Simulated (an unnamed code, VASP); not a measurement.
One calculation of BW, two programs

```
CELL_PARAMETERS angstrom
0.00000 2.18746 2.18746
2.18746 0.00000 2.18746
2.18746 2.18746 0.00000
ATOMIC_POSITIONS crystal
B 0.00000 0.00000 0.00000
W 0.50000 0.50000 0.50000
```

Alike in both runs: task single point; functional r2SCAN; k mesh 8 × 8 × 8; occupations gaussian, width 0.1 eV; no spin polarisation.

```csv
,VASP,unnamed code
version,VASP 6.6.1,unnamed code
potentials or method,"VASP PAW PBE potentials, release 64 (B, W_sv)","scalar-relativistic, plane waves, PAW"
plane-wave cutoff (eV),550,500
valence electrons in the cell,17,17
```

The unnamed code gave:

| Item | Value |
| --- | --- |
| gap on the k mesh at the Fermi level (eV) | none |
| pressure (GPa) | 18.6 |

Task: Estimate VASP's values.

Result: gap on the k mesh at the Fermi level (eV): none; pressure (GPa): 19.7.

VASP's potentials were made for PBE, not for r2SCAN. A gap of «none» marks a metal or a gap that the smearing closes.

Spin-orbit coupling is off throughout.

Time and hardware:

|  | VASP | unnamed code |
| --- | --- | --- |
| wall time | not given | 1 s |
| run on | 1 core | 1 thread |
| processor | Intel Xeon 8481C | Intel Xeon 6975P-C (Granite Rapids) |
| launch command | `mpirun -np 1 vasp_std > vasp.out` | `dft run input.yaml --threads 1 --pin off --max-ram 2560MiB --backend cpu --events-out ev --progress --plain --runs-dir out` |

Each time is that of a single run on a host shared with other jobs, which can slow it. A run may also have computed things that aren't shown. The unnamed code was a development build. These times show the scale of the cost.
